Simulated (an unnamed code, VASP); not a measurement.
## One calculation of Pd, two programs

```
Pd
1.0
    -1.55522    1.55522    1.55522
     1.55522   -1.55522    1.55522
     1.55522    1.55522   -1.55522
Pd
1
Direct
  0.00000 0.00000 0.00000
```

Alike in both runs: task single point; functional r2SCAN; k mesh 23 × 23 × 23; occupations fermi-dirac, width 0.05 eV; collinear spin.

|  | VASP | unnamed code |
| --- | --- | --- |
| version | VASP 6.6.1 | unnamed code |
| potentials or method | VASP PAW PBE potentials, release 64 (Pd) | plane waves (500 eV) with PAW, scalar-relativistic |
| plane-wave cutoff (eV) | 520 | 500 |
| valence electrons in the cell | 10 | 18 |

```tsv
	VASP	unnamed code	unnamed code less VASP
net moment per atom (μB)	0.00	0.00	0.000
```

VASP's potentials were made for PBE, not for r2SCAN. VASP's potentials hold 10 valence electrons a cell and the unnamed code's 18, so a difference there can come from the potentials and not from the codes. The unnamed code's warnings: seeded moment not kept, stability check not made.

How long it took:

|  | VASP | unnamed code |
| --- | --- | --- |
| wall time | not given | 43 s |
| run on | 1 core | 1 thread |
| processor | AMD EPYC 7R13 (Zen 3) | Intel Xeon Platinum 8259CL (Skylake/Cascade Lake) |
| launch command | `mpirun -np 1 vasp_std > vasp.out` | `dft run input.yaml --threads 1 --pin off --max-ram 3584MiB --backend cpu --events-out ev --progress --plain --runs-dir out` |

Each run was timed once on a host shared with other jobs, which can slow it. A run may also have computed things that aren't shown. The unnamed code was a development build. These times show the scale of the cost.
